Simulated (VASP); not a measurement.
# Al32O47 (a cell with a defect) in VASP: notebook

Al32O47 (a cell with a defect) is run at these levels: PBE, r2SCAN; tasks: single point.

All numbers are computed with VASP 6.6.1; they aren't measurements. Logs are shortened: lines on timing, memory, paths and dates and some standing lists are left out, and cuts for length are marked.

### Step 1. The cell of the first run

The cell holds a defect, 79 atoms: a = 10.361 Å, b = 10.361 Å, c = 10.361 Å, α = 55.29°, β = 55.29°, γ = 55.29°.

### Step 2. Single point, PBE

INCAR

```
SYSTEM = Al32O47
PREC = Accurate
ENCUT = 520
EDIFF = 1E-6
ISMEAR = 0
SIGMA = 0.01
LREAL = Auto
LASPH = .TRUE.
NELM = 120
ALGO = Normal
ISIF = 2
LWAVE = .FALSE.
LCHARG = .FALSE.
GGA = PE
NBANDS = 234
GGA_COMPAT = .FALSE.
```

KPOINTS

```
Automatic mesh
0
G
  1 1 1
  0 0 0
```

POSCAR

```
Al32O47
1.0
    4.8078835217      2.7758328471      8.7484141900
   -4.8078835212      2.7758328488      8.7484141892
    0.0000000017     -5.5516656896      8.7484141908
Al O
32 47
Direct
    0.3245580331      0.3250835863      0.3245894395
    0.4369830490      0.4200449410      0.4276164717
    0.0743024766      0.0743339824      0.0738989115
    0.1740546626      0.1781672534      0.1770391293
    0.3241866087      0.3245244081      0.8239906059
    0.4261160942      0.4262267854      0.9268657022
    0.0748719026      0.0737951801      0.5740971914
    0.1761704252      0.1761531792      0.6764409856
    0.3242008105      0.8246195480      0.3238037298
    0.4265926599      0.9265948828      0.4259963040
    0.0741182467      0.5735285238      0.0746232240
    0.1769184051      0.6756162482      0.1767202526
    0.3244064637      0.8235522321      0.8242340222
    0.4261678682      0.9258068783      0.9267678549
    0.0769940584      0.5731978674      0.5720574772
    0.1766930953      0.6763336303      0.6759051316
    0.8140888174      0.3226875016      0.3301529930
    0.9265040224      0.4256508092      0.4251419541
    0.5737073564      0.0744713048      0.0745482347
    0.6769470093      0.1760202818      0.1760740893
    0.8244402119      0.3242268418      0.8236752904
    0.9267759511      0.4264667723      0.9256342959
    0.5739353424      0.0721253274      0.5752774323
    0.6770358107      0.1749420791      0.6781374347
    0.8248843935      0.8233763347      0.3239954603
    0.9267728253      0.9262886618      0.4256931162
    0.5745025106      0.5740665857      0.0739449044
    0.6764658147      0.6763426751      0.1761730586
    0.8248239168      0.8235099237      0.8244894454
    0.9266469214      0.9260022314      0.9266964425
    0.5740506840      0.5741873620      0.5742042166
    0.6773254497      0.6756982201      0.6757775259
    0.2218456556      0.0287234280      0.3751014882
    0.4721448136      0.1255926101      0.2782985019
    0.0274710493      0.3757509894      0.2227537266
    0.3750524026      0.2222174995      0.0281361565
    0.1255035624      0.2775930692      0.4726477675
    0.2788723673      0.4718299444      0.1252487513
    0.2226898637      0.0284756966      0.8748921594
    0.4734095734      0.1262661830      0.7761795235
    0.0291559159      0.3751483872      0.7215352283
    0.3766934005      0.2209786828      0.5279904477
    0.1253039524      0.2787152876      0.9717309000
    0.2800662544      0.4713489360      0.6248128782
    0.2236459807      0.5274876331      0.3744747460
    0.4728915482      0.6255978217      0.2775936782
    0.0285761045      0.8752152378      0.2217538598
    0.3756162895      0.7218781380      0.0281981789
    0.1256816770      0.7785029409      0.4715584727
    0.2781182857      0.9726870963      0.1249193354
    0.2223956405      0.5284905391      0.8750356188
    0.4723729222      0.6247370734      0.7782483449
    0.0283250078      0.8753675189      0.7217714451
    0.3753047693      0.7223470473      0.5283263018
    0.1255080942      0.7782631498      0.9719950796
    0.2788342227      0.9716039576      0.6253652826
    0.7219242918      0.0295146678      0.3754597540
    0.9709292079      0.1254552146      0.2788821130
    0.5301734555      0.3745392188      0.2212373744
    0.8757162791      0.2219133582      0.0278731655
    0.7780909876      0.4726474414      0.1246762404
    0.7221457828      0.0279648697      0.8758464793
    0.9722144941      0.1248697201      0.7786127147
    0.5290709958      0.3747870532      0.7206965879
    0.8742789649      0.2222695601      0.5292159347
    0.6254373891      0.2783981048      0.9714636219
    0.7788765072      0.4719051675      0.6246728341
    0.7208198444      0.5290010207      0.3756911099
    0.9721305662      0.6249781829      0.2784066550
    0.5286001368      0.8755208999      0.2218599567
    0.8753990294      0.7220576172      0.0283782569
    0.6255862279      0.7787409263      0.4718247397
    0.7786614776      0.9719837972      0.1254924586
    0.7224000781      0.5283999733      0.8747585519
    0.9728514969      0.6253595813      0.7775821584
    0.5288720371      0.8743744435      0.7222803462
    0.8759655992      0.7220758536      0.5280302075
    0.6255119602      0.7790717065      0.9712126277
    0.7775528572      0.9740559716      0.6240320689
```

Potentials or basis: VASP PAW PBE potentials, release 64 (Al, O).

Launch:

```bash
$ cat potpaw_PBE.64/Al/POTCAR potpaw_PBE.64/O/POTCAR > POTCAR
$ mpirun -np 1 vasp_gam > vasp.out
```

OUTCAR:

```text
SYSTEM = Al32O47
   PREC = Accurate
   ENCUT = 520
   EDIFF = 1E-6
   ISMEAR = 0
   LREAL = Auto
   LASPH = .TRUE.
   NELM = 120
   ISIF = 2
   GGA = PE

 ion  position               nearest neighbor table
   1  0.325  0.325  0.325-  38 1.88  34 1.88  37 1.88  45 1.97  42 1.99  59 1.99   2 2.72  12 2.81
                             8 2.82  20 2.82   6 3.25  10 3.26  18 3.26
   2  0.437  0.420  0.428-  46 1.89  44 1.89  59 2.00  42 2.00  45 2.08   1 2.72  23 2.78  27 2.83
                            15 2.88  17 3.08   5 3.23   9 3.29
   3  0.074  0.074  0.074-  60 1.87  39 1.87  47 1.87  50 1.99  43 1.99  58 2.00   4 2.68  26 2.82
                            14 2.82  22 2.82  20 3.25   8 3.25  12 3.26
   4  0.174  0.178  0.177-  35 1.86  33 1.88  36 1.88  58 1.99  43 1.99  50 2.00   3 2.68   5 2.83
                             9 2.83  17 2.88  11 3.23   7 3.25  19 3.26
   5  0.324  0.325  0.824-  44 1.87  43 1.87  40 1.88  36 1.99  51 1.99  64 1.99   6 2.68  16 2.82
                            24 2.82   4 2.83   2 3.23  22 3.25  14 3.26
   6  0.426  0.426  0.927-  38 1.87  66 1.87  52 1.87  51 1.99  36 1.99  64 2.01   5 2.68  19 2.82
                            11 2.82  31 2.82  13 3.25   1 3.25  21 3.25
   7  0.075  0.074  0.574-  33 1.87  53 1.87  65 1.88  37 1.99  56 1.99  63 1.99   8 2.68  10 2.82
                            18 2.82  30 2.82   4 3.25  16 3.25  24 3.25
   8  0.176  0.176  0.676-  41 1.87  39 1.87  42 1.88  37 1.99  63 1.99  56 1.99   7 2.68  21 2.82
                             1 2.82  13 2.82  15 3.25  23 3.25   3 3.25
   9  0.324  0.825  0.324-  49 1.87  50 1.87  46 1.88  33 1.99  70 1.99  54 1.99  10 2.68  16 2.82
[... 92 lines left out ...]
  78  0.626  0.779  0.971-  29 1.87  14 1.87  28 2.00  27 2.00
  79  0.778  0.974  0.624-  26 1.88  29 1.89  23 1.98  24 1.98

  LATTYP: Found a trigonal (rhomboedric) cell.
 ALAT       =    10.3612616405
 COS(alpha) =     0.5693617617

  Lattice vectors:

 A1 = (   4.8078835217,   2.7758328471,   8.7484141900)
 A2 = (  -4.8078835212,   2.7758328488,   8.7484141892)
 A3 = (   0.0000000017,  -5.5516656896,   8.7484141908)

Analysis of symmetry for initial positions (statically):
=====================================================================
 Subroutine PRICEL returns:
 Original cell was already a primitive cell.

 Routine SETGRP: Setting up the symmetry group for a
 trigonal (rhombohedral) supercell.

 Subroutine GETGRP returns: Found  1 space group operations
 (whereof  1 operations were pure point group operations)
 out of a pool of 12 trial point group operations.

The static configuration has the point symmetry C_1 .

Analysis of symmetry for dynamics (positions and initial velocities):
=====================================================================
 Subroutine PRICEL returns:
 Original cell was already a primitive cell.

 Routine SETGRP: Setting up the symmetry group for a
 trigonal (rhombohedral) supercell.

 Subroutine GETGRP returns: Found  1 space group operations
 (whereof  1 operations were pure point group operations)
 out of a pool of 12 trial point group operations.

The dynamic configuration has the point symmetry C_1 .

 Subroutine INISYM returns: Found  1 space group operations
 (whereof  1 operations are pure point group operations),
 and found     1 'primitive' translations

----------------------------------------------------------------------------------------

                                     Primitive cell

  volume of cell :     700.5318

  direct lattice vectors                    reciprocal lattice vectors
     4.807883522  2.775832847  8.748414190     0.103995864  0.060042040  0.038102144
    -4.807883521  2.775832849  8.748414189    -0.103995864  0.060042040  0.038102144
     0.000000002 -5.551665690  8.748414191    -0.000000000 -0.120084080  0.038102144

  length of vectors
    10.361261641 10.361261641 10.361261640     0.125983966  0.125983966  0.125983966

  position of ions in fractional coordinates (direct lattice)
[... 185 lines left out ...]

 Found      1 irreducible k-points:

 Following reciprocal coordinates:
            Coordinates               Weight
  0.000000  0.000000  0.000000      1.000000
   k-points           NKPTS =      1   k-points in BZ     NKDIM =      1   number of bands    NBANDS=    234
   number of dos      NEDOS =    301   number of ions     NIONS =     79
   total plane-waves  NPLWV = 512000
   dimension x,y,z NGX =    80 NGY =   80 NGZ =   80
   dimension x,y,z NGXF=   160 NGYF=  160 NGZF=  160
   ions per type =              32  47
   NGX,Y,Z   is equivalent  to a cutoff of  12.84, 12.84, 12.84 a.u.
   NGXF,Y,Z  is equivalent  to a cutoff of  25.67, 25.67, 25.67 a.u.
 SYSTEM =  Al32O47
   PREC   = accura    normal or accurate (medium, high low for compatibility)
   ISTART =      0    job   : 0-new  1-cont  2-samecut
   ICHARG =      2    charge: 1-file 2-atom 10-const
   ISPIN  =      1    spin polarized calculation?
   LNONCOLLINEAR =      F non collinear calculations
   LSORBIT =      F    spin-orbit coupling
   LASPH  =      T    aspherical Exc in radial PAW
   ENCUT  =  520.0 eV  38.22 Ry    6.18 a.u.  19.27 19.27 19.27*2*pi/ulx,y,z
   NELM   =    120;   NELMIN=  2; NELMDL= -5     # of ELM steps
   EDIFF  = 0.1E-05   stopping-criterion for ELM
   LREAL  =      T    real-space projection
   EDIFFG = 0.1E-04   stopping-criterion for IOM
   NSW    =      0    number of steps for IOM
   IBRION =     -1    ionic relax: 0-MD 1-quasi-New 2-CG
   NFREE  =      0    steps in history (QN), initial steepest desc. (CG)
   ISIF   =      2    stress and relaxation
   ISYM   =      2    0-nonsym 1-usesym 2-fastsym
   POTIM  = 0.5000    time-step for ionic-motion
   TEBEG  =    0.0;   TEEND  =   0.0 temperature during run
   PSTRESS=    0.0 pullay stress
   NELECT =     378.0000    total number of electrons
   NUPDOWN=      -1.0000    fix difference up-down
   EMIN   =  10.00;   EMAX   =-10.00  energy-range for DOS
   EFERMI =   0.00;   METHOD = LEGACY
   ISMEAR =     0;   SIGMA  =   0.01  broadening in eV -4-tet -1-fermi 0-gaus
   EFERMI_NEDOS =   21; number of points for ismear=-14 and -15
   IALGO  =     38    algorithm
   IMIX   =      4    mixing-type and parameters
     AMIX     =   0.40;   BMIX     =  1.00
     AMIX_MAG =   1.60;   BMIX_MAG =  1.00
  volume/ion in A,a.u.               =       8.87        59.84
  Fermi-wavevector in a.u.,A,eV,Ry     =   1.332793  2.518614 24.168548  1.776338
  Thomas-Fermi vector in A             =   2.461701
   LORBIT       =      0    0 simple, 1 ext, 2 COOP (PROOUT), +10 PAW based schemes
   GGA     = PE    functional components
   LHFCALC =     F    Hartree Fock is set to
   AEXX    =    0.0000 exact exchange contribution
   IVDW    =     0    specifies the selected vdW correction
   LEPSILON=     F    determine dielectric tensor
   LRPA    =     F    only Hartree local field effects (RPA)
 non-spin polarized calculation
 Gauss-broadening in eV      SIGMA  =   0.01
  energy-cutoff  :      520.00
  volume of cell :      700.53
 maximum number of plane-waves:      9404
 NGX is ok and might be reduce to    80

 number of electron     378.0000045 magnetization

 Free energy of the ion-electron system (eV)
  ---------------------------------------------------
  ext. energy  EPLUGINS =         0.00000000
  ---------------------------------------------------
  free energy    TOTEN  =      -586.53830350 eV

  energy without entropy =     -586.53830350  energy(sigma->0) =     -586.53830350

 E-fermi :   8.0128     XC(G=0): -11.4931

 val. band max:        7.9503197394   @ k =   0.0000   0.0000   0.0000
 cond. band min:      11.8636356766   @ k =   0.0000   0.0000   0.0000
 fundamental gap:      3.9133159372
 Fermi energy:         8.0127542865

 k-point     1 :       0.0000    0.0000    0.0000
  band No.  band energies     occupation
      1     -13.2496      2.00000
      2     -12.3259      2.00000
      3     -12.3023      2.00000
      4     -12.1947      2.00000
      5     -12.1927      2.00000
      6     -12.1804      2.00000
[... 193 lines left out ...]
    200      14.9680      0.00000
    201      14.9863      0.00000
 [bands above 201 left out]

------------------------ aborting loop because EDIFF is reached ----------------------------------------

  FORCE on cell =-STRESS in cart. coord.  units (eV):
  Direction    XX          YY          ZZ          XY          YZ          ZX
  --------------------------------------------------------------------------------------
  -------------------------------------------------------------------------------------
  Total       -1.9110894     -0.6602491     -2.5788544     -1.0686393     -0.3918819     -0.6772631
  in kB       -4.3708284     -1.5100474     -5.8980653     -2.4440713     -0.8962681     -1.5489598
  external PRESSURE =      -3.9263137 kB  Pullay stress =       0.0000000 kB

 VOLUME and BASIS-vectors are now :
 -----------------------------------------------------------------------------
  energy-cutoff  :      520.00
  volume of cell :      700.53
      direct lattice vectors                 reciprocal lattice vectors
     4.807883522  2.775832847  8.748414190     0.103995864  0.060042040  0.038102144
    -4.807883521  2.775832849  8.748414189    -0.103995864  0.060042040  0.038102144
     0.000000002 -5.551665690  8.748414191    -0.000000000 -0.120084080  0.038102144

 POSITION                                       TOTAL-FORCE (eV/Angst)
 -----------------------------------------------------------------------------------
     -0.00253      0.00128      8.52298        -0.008972      0.005506     -0.019353
      0.08144      0.00498     11.23860        -0.026629      0.012479     -0.006420
     -0.00015      0.00233      1.94683        -0.000988     -0.000003     -0.011201
     -0.01977     -0.00515      4.63019        -0.001230     -0.000134      0.010017
     -0.00162     -2.77381     12.88380        -0.010595     -0.008236      0.003539
     -0.00053     -2.77969     15.56525        -0.002059      0.000032      0.017497
[... 71 lines left out ...]
     -0.73830     -1.49296     20.78445        -0.005106      0.004698     -0.004010
     -0.94476      1.39776     20.78309        -0.021479      0.015451     -0.001552
 -----------------------------------------------------------------------------------
    total drift:                                0.014149      0.001660      0.058115

  FREE ENERGIE OF THE ION-ELECTRON SYSTEM (eV)
  ---------------------------------------------------
  free  energy   TOTEN  =      -586.5383035042 eV

  energy  without entropy=     -586.5383035042  energy(sigma->0) =     -586.53830350
```

It took 12 min on 1 thread of Intel Xeon 8259CL, shared host; peak memory 0.92 GiB.

What came out:

* Free energy: -586.5383 eV
* Pressure: -0.4 GPa
* Largest force: 0.034 eV/Å
* Band gap on the k mesh: 3.91 eV

Forces on the atoms (eV/Å):
```
Al  -0.009  0.006 -0.019
Al  -0.027  0.012 -0.006
Al  -0.001  0.000 -0.011
Al  -0.001  0.000  0.010
Al  -0.011 -0.008  0.004
Al  -0.002  0.000  0.017
Al  -0.001 -0.001 -0.008
Al  -0.004 -0.008  0.002
Al   0.005 -0.003 -0.006
Al   0.004 -0.002  0.009
Al  -0.004  0.003 -0.005
Al   0.001  0.002  0.005
Al   0.002  0.000 -0.010
Al   0.008 -0.004 -0.002
Al  -0.002  0.001 -0.011
Al  -0.003  0.001  0.016
Al   0.004  0.025  0.002
Al  -0.005  0.002  0.016
Al   0.004  0.001 -0.011
Al  -0.002  0.008  0.005
Al  -0.003 -0.002 -0.012
Al  -0.003 -0.001  0.008
Al   0.011 -0.017 -0.027
Al   0.008 -0.010  0.031
Al   0.005  0.000 -0.018
Al   0.016  0.002  0.002
Al   0.001 -0.003 -0.009
Al   0.003 -0.001  0.013
Al   0.001 -0.003 -0.003
Al  -0.002 -0.003  0.008
Al   0.000  0.003 -0.003
Al   0.006 -0.003  0.004
O   -0.003  0.001 -0.004
O    0.002 -0.004  0.002
O   -0.003 -0.007 -0.013
O    0.003  0.000 -0.005
O    0.002 -0.001  0.003
O    0.003 -0.001  0.005
O    0.001  0.004  0.003
O    0.003  0.022 -0.002
O    0.002  0.006  0.004
O    0.013  0.006  0.020
O    0.002 -0.003  0.000
O    0.015  0.006 -0.003
O    0.003 -0.003  0.005
O    0.011 -0.009  0.005
O   -0.002  0.003  0.005
O    0.001 -0.002  0.003
O   -0.002  0.002 -0.002
O    0.000 -0.001  0.002
O    0.000  0.004 -0.002
O   -0.001 -0.002  0.000
O   -0.003  0.002 -0.003
O   -0.001 -0.001 -0.005
O    0.001  0.002  0.001
O    0.001  0.003  0.002
O   -0.020 -0.002  0.021
O   -0.014 -0.010  0.001
O    0.014 -0.006  0.017
O    0.001 -0.005  0.003
O    0.004 -0.012 -0.005
O   -0.002  0.000 -0.002
O   -0.004 -0.002  0.000
O    0.011  0.017 -0.019
O   -0.008 -0.008 -0.015
O    0.000  0.001  0.003
O    0.002 -0.001  0.000
O   -0.003 -0.014 -0.016
O   -0.002 -0.002  0.002
O    0.000 -0.001 -0.003
O    0.001 -0.003 -0.004
O   -0.003  0.003  0.002
O   -0.002 -0.001  0.000
O    0.001 -0.001  0.000
O    0.003  0.001 -0.002
O   -0.003  0.003  0.007
O   -0.001  0.001  0.006
O   -0.005  0.005 -0.004
O   -0.021  0.015 -0.002
```

Stress tensor (GPa, compression positive):
```
-0.44 -0.24 -0.15
-0.24 -0.15 -0.09
-0.15 -0.09 -0.59
```

Levels at points of the mesh, in eV from the valence-band top:
```csv
k point,band 185,band 186,band 187,band 188,band 189,band 190,band 191,band 192,band 193,band 194
"(0.00, 0.00, 0.00)",-2.43,-2.29,-2.26,-2.24,0.00,3.91,4.71,4.88,5.33,6.23
```

Caveat: the k points lie up to 0.79 Å⁻¹ apart.

(Continued in part 2 of 2.)
